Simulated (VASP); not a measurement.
# AlB3P4 (P4/mmm) in VASP: notebook

AlB3P4 is run at these levels: PBE; tasks: single point.

Everything below comes from runs of VASP 6.6.1. Logs are shortened: lines on timing, memory, paths and dates and some standing lists are left out, and cuts for length are marked.

## (1) The cell of the first run

The structure is tetragonal, space group P4/mmm (No. 123). The conventional cell has a = 4.182 Å, b = 4.182 Å, c = 5.268 Å, α = 90.00°, β = 90.00°, γ = 90.00°. Al (site symmetry 4/mmm) has 8 P at 2.58 Å and 10 B at 2.63 to 3.09 Å within 3.4 Å. Within 3.1 Å of B (site symmetry 4/mmm) lie 8 P at 2.37 Å and 2 Al at 2.63 Å. Within 2.4 Å of B (site symmetry 4mm) lie 1 B at 1.80 Å and 4 P at 2.18 Å. P (site symmetry 2mm) has 6 B at 2.18 to 3.19 Å and 6 P at 2.25 to 3.02 Å and 2 Al at 2.58 Å within 3.2 Å.

The cell was generated, and may not be a known phase.

## (2) Single point, PBE

INCAR

```
SYSTEM = AlB3P4
PREC     = Accurate       ! precision mode
ENCUT    = 500            ! plane-wave cutoff, eV
EDIFF    = 1E-6           ! SCF threshold, eV
ISMEAR   = 0              ! smearing method
SIGMA    = 0.2            ! smearing width, eV
LREAL    = .False.        ! projectors in reciprocal space
LASPH    = .True.         ! aspherical terms in the spheres
NELM     = 120            ! most SCF steps
ALGO     = Normal         ! electronic algorithm
ISIF     = 2              ! what is computed and relaxed
LWAVE    = .False.        ! write WAVECAR
LCHARG   = .False.        ! write CHGCAR
GGA      = PE             ! functional
NBANDS   = 26             ! bands
GGA_COMPAT= .False.
```

KPOINTS

```
regular mesh
0
Gamma
  4 4 3
  0 0 0
```

POSCAR

```
AlB3P4
1.0
    4.1815650506      0.0000000000      0.0000000000
    0.0000000000      4.1815650506      0.0000000000
    0.0000000000      0.0000000000      5.2679276734
Al B P
1 3 4
Direct
    0.0000000000      0.0000000000      0.5000000000
    0.0000000000      0.0000000000      0.0000000000
    0.5000000000      0.5000000000      0.3287314399
    0.5000000000      0.5000000000      0.6712685601
    0.5000000000      0.0000000000      0.2131195614
    0.0000000000      0.5000000000      0.2131195614
    0.5000000000      0.0000000000      0.7868804386
    0.0000000000      0.5000000000      0.7868804386
```

Potentials or basis: VASP PAW PBE potentials, release 64 (Al, B, P).

The run is started by

```sh
> cat potpaw_PBE.64/Al/POTCAR potpaw_PBE.64/B/POTCAR potpaw_PBE.64/P/POTCAR > POTCAR
> mpirun -np 1 vasp_std > vasp.out
```

OUTCAR:

```text
SYSTEM = AlB3P4
   PREC = Accurate
   ENCUT = 500
   EDIFF = 1E-6
   ISMEAR = 0
   LREAL = .False.
   LASPH = .True.
   NELM = 120
   ISIF = 2
   GGA = PE

 ion  position               nearest neighbor table
   1  0.000  0.000  0.500-   5 2.58   6 2.58   7 2.58   8 2.58   6 2.58   8 2.58   5 2.58   7 2.58
                             2 2.63   2 2.63
   2  0.000  0.000  0.000-   5 2.37   6 2.37   7 2.37   8 2.37   6 2.37   8 2.37   5 2.37   7 2.37
                             1 2.63   1 2.63
   3  0.500  0.500  0.329-   4 1.80   5 2.18   6 2.18   5 2.18   6 2.18
   4  0.500  0.500  0.671-   3 1.80   7 2.18   8 2.18   7 2.18   8 2.18
   5  0.500  0.000  0.213-   3 2.18   3 2.18   7 2.25   2 2.37   2 2.37   1 2.58   1 2.58   6 2.96
                             6 2.96   6 2.96   6 2.96
   6  0.000  0.500  0.213-   3 2.18   3 2.18   8 2.25   2 2.37   2 2.37   1 2.58   1 2.58   5 2.96
                             5 2.96   5 2.96   5 2.96
   7  0.500  0.000  0.787-   4 2.18   4 2.18   5 2.25   2 2.37   2 2.37   1 2.58   1 2.58   8 2.96
                             8 2.96   8 2.96   8 2.96
   8  0.000  0.500  0.787-   4 2.18   4 2.18   6 2.25   2 2.37   2 2.37   1 2.58   1 2.58   7 2.96
                             7 2.96   7 2.96   7 2.96

  LATTYP: Found a simple tetragonal cell.
 ALAT       =     4.1815650506
 C/A-ratio  =     1.2597980923

  Lattice vectors:

 A1 = (   4.1815650506,   0.0000000000,   0.0000000000)
 A2 = (   0.0000000000,   4.1815650506,   0.0000000000)
 A3 = (   0.0000000000,   0.0000000000,   5.2679276734)

Analysis of symmetry for initial positions (statically):
=====================================================================
 Subroutine PRICEL returns:
 Original cell was already a primitive cell.

 Routine SETGRP: Setting up the symmetry group for a
 simple tetragonal supercell.

 Subroutine GETGRP returns: Found 16 space group operations
 (whereof 16 operations were pure point group operations)
 out of a pool of 16 trial point group operations.

The static configuration has the point symmetry D_4h.

Analysis of symmetry for dynamics (positions and initial velocities):
=====================================================================
 Subroutine PRICEL returns:
 Original cell was already a primitive cell.

 Routine SETGRP: Setting up the symmetry group for a
 simple tetragonal supercell.

 Subroutine GETGRP returns: Found 16 space group operations
 (whereof 16 operations were pure point group operations)
 out of a pool of 16 trial point group operations.

The dynamic configuration has the point symmetry D_4h.

[... 104 lines left out ...]
   ISYM   =      2    0-nonsym 1-usesym 2-fastsym
   POTIM  = 0.5000    time-step for ionic-motion
   TEBEG  =    0.0;   TEEND  =   0.0 temperature during run
   PSTRESS=    0.0 pullay stress
   NELECT =      32.0000    total number of electrons
   NUPDOWN=      -1.0000    fix difference up-down
   EMIN   =  10.00;   EMAX   =-10.00  energy-range for DOS
   EFERMI =   0.00;   METHOD = LEGACY
   ISMEAR =     0;   SIGMA  =   0.20  broadening in eV -4-tet -1-fermi 0-gaus
   EFERMI_NEDOS =   21; number of points for ismear=-14 and -15
   IALGO  =     38    algorithm
   IMIX   =      4    mixing-type and parameters
     AMIX     =   0.40;   BMIX     =  1.00
     AMIX_MAG =   1.60;   BMIX_MAG =  1.00
  volume/ion in A,a.u.               =      11.51        77.70
  Fermi-wavevector in a.u.,A,eV,Ry     =   1.150851  2.174792 18.020336  1.324457
  Thomas-Fermi vector in A             =   2.287512
   LORBIT       =      0    0 simple, 1 ext, 2 COOP (PROOUT), +10 PAW based schemes
   GGA     = PE    functional components
   LHFCALC =     F    Hartree Fock is set to
   AEXX    =    0.0000 exact exchange contribution
   IVDW    =     0    specifies the selected vdW correction
   LEPSILON=     F    determine dielectric tensor
   LRPA    =     F    only Hartree local field effects (RPA)
 non-spin polarized calculation
 Gauss-broadening in eV      SIGMA  =   0.20
  energy-cutoff  :      500.00
  volume of cell :       92.11
 maximum number of plane-waves:      2348
   NGX = 15   NGY = 15   NGZ = 19

 number of electron      32.0000006 magnetization

 Free energy of the ion-electron system (eV)
  ---------------------------------------------------
  ext. energy  EPLUGINS =         0.00000000
  ---------------------------------------------------
  free energy    TOTEN  =       -40.18628804 eV

  energy without entropy =      -40.13022884  energy(sigma->0) =      -40.15825844

 E-fermi :   9.4329     XC(G=0): -11.5106

 val. band max:        9.3497365819   @ k =   0.2500   0.0000   0.0000
 cond. band min:       9.4404388623   @ k =   0.0000   0.0000   0.0000
 fundamental gap:      0.0907022804
 Fermi energy:         9.4328880372

 k-point     1 :       0.0000    0.0000    0.0000
  band No.  band energies     occupation
      1      -6.9737      2.00000
      2      -2.9864      2.00000
      3      -1.7717      2.00000
      4      -0.7426      2.00000
      5       1.3963      2.00000
      6       1.3963      2.00000
[... 337 lines left out ...]
     25      14.3389      0.00000
     26      14.3389      0.00000

------------------------ aborting loop because EDIFF is reached ----------------------------------------

  FORCE on cell =-STRESS in cart. coord.  units (eV):
  Direction    XX          YY          ZZ          XY          YZ          ZX
  --------------------------------------------------------------------------------------
  -------------------------------------------------------------------------------------
  Total        0.2000847      0.2000847     -0.2423489      0.0000000     -0.0000000     -0.0000000
  in kB        3.4802213      3.4802213     -4.2153540      0.0000000     -0.0000000     -0.0000000
  external PRESSURE =       0.9150295 kB  Pullay stress =       0.0000000 kB

 VOLUME and BASIS-vectors are now :
 -----------------------------------------------------------------------------
  energy-cutoff  :      500.00
  volume of cell :       92.11
      direct lattice vectors                 reciprocal lattice vectors
     4.181565051  0.000000000  0.000000000     0.239144911  0.000000000  0.000000000
     0.000000000  4.181565051  0.000000000     0.000000000  0.239144911  0.000000000
     0.000000000  0.000000000  5.267927673     0.000000000  0.000000000  0.189827967

 POSITION                                       TOTAL-FORCE (eV/Angst)
 -----------------------------------------------------------------------------------
      0.00000      0.00000      2.63396        -0.000000      0.000000      0.000000
      0.00000      0.00000      0.00000        -0.000000      0.000000      0.000000
      2.09078      2.09078      1.73173        -0.000000      0.000000     -0.052422
      2.09078      2.09078      3.53619        -0.000000     -0.000000      0.052422
      2.09078      0.00000      1.12270         0.000000      0.000000     -0.050095
      0.00000      2.09078      1.12270        -0.000000      0.000000     -0.050095
      2.09078      0.00000      4.14523         0.000000      0.000000      0.050095
      0.00000      2.09078      4.14523        -0.000000     -0.000000      0.050095
 -----------------------------------------------------------------------------------
    total drift:                                0.000000     -0.000000      0.000000

  FREE ENERGIE OF THE ION-ELECTRON SYSTEM (eV)
  ---------------------------------------------------
  free  energy   TOTEN  =       -40.1862880423 eV

  energy  without entropy=      -40.1302288378  energy(sigma->0) =      -40.15825844
```

OSZICAR:

```text
N       E                     dE             d eps       ncg     rms          rms(c)
DAV:   1     0.759993945629E+02    0.75999E+02   -0.13629E+04   624   0.107E+03
DAV:   2    -0.354928378063E+02   -0.11149E+03   -0.10215E+03   770   0.175E+02
DAV:   3    -0.410931501803E+02   -0.56003E+01   -0.54764E+01   844   0.355E+01
DAV:   4    -0.411548945827E+02   -0.61744E-01   -0.61490E-01   784   0.424E+00
DAV:   5    -0.411559084427E+02   -0.10139E-02   -0.10122E-02   830   0.508E-01    0.118E+01
DAV:   6    -0.402061785240E+02    0.94973E+00   -0.21290E+00   710   0.730E+00    0.679E+00
DAV:   7    -0.401939801172E+02    0.12198E-01   -0.53612E-01   790   0.323E+00    0.248E+00
DAV:   8    -0.401861565745E+02    0.78235E-02   -0.29237E-02   746   0.936E-01    0.561E-01
DAV:   9    -0.401862566335E+02   -0.10006E-03   -0.26448E-03   784   0.270E-01    0.103E-01
DAV:  10    -0.401862676740E+02   -0.11040E-04   -0.19084E-04   736   0.685E-02    0.561E-02
DAV:  11    -0.401862881122E+02   -0.20438E-04   -0.49546E-05   750   0.395E-02    0.131E-02
DAV:  12    -0.401862880423E+02    0.69859E-07   -0.76924E-06   766   0.132E-02
   1 F= -.40186288E+02 E0= -.40158258E+02  d E =-.560592E-01
```

stdout:

```text
POSCAR found type information on POSCAR AlB P
 POSCAR found :  3 types and       8 ions
 scaLAPACK will be used
 LDA part: xc-table for (Slater+PW92), standard interpolation
 POSCAR, INCAR and KPOINTS ok, starting setup
 FFT: planning ... GRIDC
 FFT: planning ... GRID_SOFT
 FFT: planning ... GRID
 WAVECAR not read
 entering main loop
```

Run time: 45 s. Hardware: 1 thread of AMD EPYC, shared host; peak memory 0.15 GiB.

What came out:

| Quantity | Value |
| --- | --- |
| Free energy | -40.1863 eV |
| Pressure | 0.1 GPa |
| Largest force | 0.052 eV/Å |
| Band gap on the k mesh | zero (bands 16 and 17 overlap by 2.77 eV) |

Forces in eV/Å, atoms in the order of the input:
```
Al   0.000  0.000  0.000
B    0.000  0.000  0.000
B    0.000  0.000 -0.052
B    0.000  0.000  0.052
P    0.000  0.000 -0.050
P    0.000  0.000 -0.050
P    0.000  0.000  0.050
P    0.000  0.000  0.050
```

Stress tensor (GPa, compression positive):
```
 0.35  0.00  0.00
 0.00  0.35  0.00
 0.00  0.00 -0.42
```

Caveat: the k points lie up to 0.40 Å⁻¹ apart, too coarse for converged energies and pressures of a metal.

## (3) Single point, PBE

This run uses another cell than the first one, of 11.56 Å³/atom.

INCAR

```
SYSTEM = AlB3P4
ALGO = Normal
EDIFF = 1E-6
ENCUT = 500
GGA = PE
GGA_COMPAT = .FALSE.
ISIF = 2
ISMEAR = 0
LASPH = .TRUE.
LCHARG = .FALSE.
LREAL = .FALSE.
LWAVE = .FALSE.
NBANDS = 26
NELM = 120
PREC = Accurate
SIGMA = 0.2
```

KPOINTS

```
k-points
0
G
  4 4 2
  0 0 0
```

POSCAR

```
AlB3P4
1.0
    4.1756345674      0.0000000000      0.0000000000
    0.0000000000      4.1756345674      0.0000000000
    0.0000000000      0.0000000000      5.3045154202
Al B P
1 3 4
Direct
    0.0000000000      0.0000000000      0.0000000000
    0.0000000000      0.0000000000      0.5000000000
    0.5000000000      0.5000000000      0.8305802820
    0.5000000000      0.5000000000      0.1694197180
    0.5000000000      0.0000000000      0.7153037176
    0.0000000000      0.5000000000      0.7153037176
    0.5000000000      0.0000000000      0.2846962824
    0.0000000000      0.5000000000      0.2846962824
```

Potentials or basis: VASP PAW PBE potentials, release 64 (Al, B, P).

The run is started by

```sh
> cat potpaw_PBE.64/Al/POTCAR potpaw_PBE.64/B/POTCAR potpaw_PBE.64/P/POTCAR > POTCAR
> mpirun -np 1 vasp_std > vasp.out
```

OUTCAR:

```text
SYSTEM = AlB3P4
   EDIFF = 1E-6
   ENCUT = 500
   GGA = PE
   ISIF = 2
   ISMEAR = 0
   LASPH = .TRUE.
   LREAL = .FALSE.
   NELM = 120
   PREC = Accurate

 ion  position               nearest neighbor table
   1  0.000  0.000  0.000-   5 2.58   6 2.58   7 2.58   8 2.58   6 2.58   8 2.58   5 2.58   7 2.58
                             2 2.65   2 2.65
   2  0.000  0.000  0.500-   5 2.38   6 2.38   7 2.38   8 2.38   6 2.38   8 2.38   5 2.38   7 2.38
                             1 2.65   1 2.65
   3  0.500  0.500  0.831-   4 1.80   5 2.18   6 2.18   5 2.18   6 2.18
   4  0.500  0.500  0.169-   3 1.80   7 2.18   8 2.18   7 2.18   8 2.18
[... 554 lines left out ...]
  in kB       -1.1118283     -1.1118283     -5.9383523      0.0000000     -0.0000000      0.0000000
  external PRESSURE =      -2.7206697 kB  Pullay stress =       0.0000000 kB

 VOLUME and BASIS-vectors are now :
 -----------------------------------------------------------------------------
  energy-cutoff  :      500.00
  volume of cell :       92.49
      direct lattice vectors                 reciprocal lattice vectors
     4.175634567  0.000000000  0.000000000     0.239484558  0.000000000  0.000000000
     0.000000000  4.175634567  0.000000000     0.000000000  0.239484558  0.000000000
     0.000000000  0.000000000  5.304515420     0.000000000  0.000000000  0.188518634

 POSITION                                       TOTAL-FORCE (eV/Angst)
 -----------------------------------------------------------------------------------
      0.00000      0.00000      0.00000         0.000000      0.000000      0.000000
      0.00000      0.00000      2.65226         0.000000      0.000000      0.000000
      2.08782      2.08782      4.40583         0.000000     -0.000000     -0.015151
      2.08782      2.08782      0.89869         0.000000      0.000000      0.015151
      2.08782      0.00000      3.79434        -0.000000     -0.000000     -0.018613
      0.00000      2.08782      3.79434        -0.000000      0.000000     -0.018613
      2.08782      0.00000      1.51018        -0.000000     -0.000000      0.018613
      0.00000      2.08782      1.51018         0.000000      0.000000      0.018613
 -----------------------------------------------------------------------------------
    total drift:                                0.000000     -0.000000      0.000000

  FREE ENERGIE OF THE ION-ELECTRON SYSTEM (eV)
  ---------------------------------------------------
  free  energy   TOTEN  =       -40.3662614252 eV

  energy  without entropy=      -40.3067820490  energy(sigma->0) =      -40.33652174
```

OSZICAR:

```text
N       E                     dE             d eps       ncg     rms          rms(c)
DAV:   1     0.810818562792E+02    0.81082E+02   -0.13053E+04   624   0.104E+03
DAV:   2    -0.349681112616E+02   -0.11605E+03   -0.10695E+03   800   0.179E+02
DAV:   3    -0.411932025555E+02   -0.62251E+01   -0.60978E+01   840   0.370E+01
DAV:   4    -0.412708529875E+02   -0.77650E-01   -0.77413E-01   784   0.474E+00
DAV:   5    -0.412720253419E+02   -0.11724E-02   -0.11716E-02   820   0.546E-01    0.118E+01
DAV:   6    -0.403867531109E+02    0.88527E+00   -0.20292E+00   710   0.705E+00    0.677E+00
DAV:   7    -0.403726315501E+02    0.14122E-01   -0.45956E-01   800   0.302E+00    0.271E+00
DAV:   8    -0.403661603449E+02    0.64712E-02   -0.25260E-02   760   0.870E-01    0.512E-01
DAV:   9    -0.403662531151E+02   -0.92770E-04   -0.22138E-03   810   0.246E-01    0.992E-02
DAV:  10    -0.403662459255E+02    0.71896E-05   -0.17509E-04   746   0.670E-02    0.501E-02
DAV:  11    -0.403662608061E+02   -0.14881E-04   -0.47625E-05   802   0.363E-02    0.146E-02
DAV:  12    -0.403662614252E+02   -0.61907E-06   -0.75593E-06   728   0.135E-02
   1 F= -.40366261E+02 E0= -.40336522E+02  d E =-.594794E-01
```

Run time: 45 s. Hardware: 1 thread of AMD EPYC, shared host; peak memory 0.15 GiB.

Results:

```
Free energy            : -40.3663 eV
Pressure               : -0.3 GPa
Largest force          : 0.019 eV/Å
Band gap on the k mesh : zero (bands 16 and 17 overlap by 3.66 eV)
```

Forces on the atoms (eV/Å):
```
Al   0.000  0.000  0.000
B    0.000  0.000  0.000
B    0.000  0.000 -0.015
B    0.000  0.000  0.015
P    0.000  0.000 -0.019
P    0.000  0.000 -0.019
P    0.000  0.000  0.019
P    0.000  0.000  0.019
```

Caveat: the k points lie up to 0.59 Å⁻¹ apart, too coarse for converged energies and pressures of a metal.

The gap in the log of VASP goes by the Fermi energy; the results here count the filled bands.